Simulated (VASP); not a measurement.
Set up this calculation in VASP 6.6.1, as the native input.

```yaml
Task: single point
Functional: PBEsol
Potentials_or_basis: VASP PAW PBE potentials, release 64 (Ga_d, P)
Cutoff: 520 eV
k_mesh: 1 × 1 × 1, shifted
Occupations: fermi-dirac, width 0.05 eV
Spin: no spin polarisation
Dipole_correction: no
Further_INCAR_settings: LREAL = Auto; ALGO = Normal; EDIFF = 1e-07; NBANDS = 326
```

The structure of GaP lies in POSCAR:

```
GaP
1.0
   10.8930316389      0.0000000000      0.0000000000
    0.0000000000     10.8930316389      0.0000000000
    0.0000000000      0.0000000000     10.8930316389
Ga P
32 32
Direct
    0.0000000000      1.0000000000      1.0000000000
    0.0000000000      1.0000000000      0.5000000000
    1.0000000000      0.5000000000      1.0000000000
    1.0000000000      0.5000000000      0.5000000000
    0.5000000000      1.0000000000      1.0000000000
    0.5000000000      1.0000000000      0.5000000000
    0.5000000000      0.5000000000      1.0000000000
    0.5000000000      0.5000000000      0.5000000000
    0.2500000000      0.2500000000      1.0000000000
    0.2500000000      0.2500000000      0.5000000000
    0.2500000000      0.7500000000      0.0000000000
    0.2500000000      0.7500000000      0.5000000000
    0.7500000000      0.2500000000      0.0000000000
    0.7500000000      0.2500000000      0.5000000000
    0.7500000000      0.7500000000      0.0000000000
    0.7500000000      0.7500000000      0.5000000000
    0.2500000000      1.0000000000      0.2500000000
    0.2500000000      1.0000000000      0.7500000000
    0.2500000000      0.5000000000      0.2500000000
    0.2500000000      0.5000000000      0.7500000000
    0.7500000000      0.0000000000      0.2500000000
    0.7500000000      0.0000000000      0.7500000000
    0.7500000000      0.5000000000      0.2500000000
    0.7500000000      0.5000000000      0.7500000000
    0.0000000000      0.2500000000      0.2500000000
    1.0000000000      0.2500000000      0.7500000000
    0.0000000000      0.7500000000      0.2500000000
    1.0000000000      0.7500000000      0.7500000000
    0.5000000000      0.2500000000      0.2500000000
    0.5000000000      0.2500000000      0.7500000000
    0.5000000000      0.7500000000      0.2500000000
    0.5000000000      0.7500000000      0.7500000000
    0.1250000000      0.1250000000      0.1250000000
    0.1250000000      0.1250000000      0.6250000000
    0.1250000000      0.6250000000      0.1250000000
    0.1250000000      0.6250000000      0.6250000000
    0.6250000000      0.1250000000      0.1250000000
    0.6250000000      0.1250000000      0.6250000000
    0.6250000000      0.6250000000      0.1250000000
    0.6250000000      0.6250000000      0.6250000000
    0.3750000000      0.3750000000      0.1250000000
    0.3750000000      0.3750000000      0.6250000000
    0.3750000000      0.8750000000      0.1250000000
    0.3750000000      0.8750000000      0.6250000000
    0.8750000000      0.3750000000      0.1250000000
    0.8750000000      0.3750000000      0.6250000000
    0.8750000000      0.8750000000      0.1250000000
    0.8750000000      0.8750000000      0.6250000000
    0.3750000000      0.1250000000      0.3750000000
    0.3750000000      0.1250000000      0.8750000000
    0.3750000000      0.6250000000      0.3750000000
    0.3750000000      0.6250000000      0.8750000000
    0.8750000000      0.1250000000      0.3750000000
    0.8750000000      0.1250000000      0.8750000000
    0.8750000000      0.6250000000      0.3750000000
    0.8750000000      0.6250000000      0.8750000000
    0.1250000000      0.3750000000      0.3750000000
    0.1250000000      0.3750000000      0.8750000000
    0.1250000000      0.8750000000      0.3750000000
    0.1250000000      0.8750000000      0.8750000000
    0.6250000000      0.3750000000      0.3750000000
    0.6250000000      0.3750000000      0.8750000000
    0.6250000000      0.8750000000      0.3750000000
    0.6250000000      0.8750000000      0.8750000000
```

One way to write it, as run:

INCAR

```
  ALGO = Normal
  EDIFF = 1E-7
  ENCUT = 520
  GGA = PS
  ISIF = 2
  ISMEAR = -1
  LASPH = T
  LCHARG = F
  LREAL = Auto
  LWAVE = F
  NBANDS = 326
  NELM = 60
  PREC = Accurate
  SIGMA = 0.05
```

KPOINTS

```
Automatic mesh
0
Gamma
  1 1 1
  0.5 0.5 0.5
```

Potentials or basis: VASP PAW PBE potentials, release 64 (Ga_d, P).

Launch:

```bash
$ cat potpaw_PBE.64/Ga_d/POTCAR potpaw_PBE.64/P/POTCAR > POTCAR
$ mpirun -np 1 vasp_std > vasp.out
```

It gave:

- Pressure: -0.1 GPa
- Band gap on the k mesh: 2.74 eV

Caveat: the k points lie up to 0.58 Å⁻¹ apart; the PAW data sets were made with another functional, which shifts forces and pressure a little; a shifted mesh leaves out Γ, where band edges can lie.

It took 14 min on 1 thread of Intel(R) Xeon(R) 6975P-C (Granite Rapids) (shared host), peak memory 1.2 GiB.
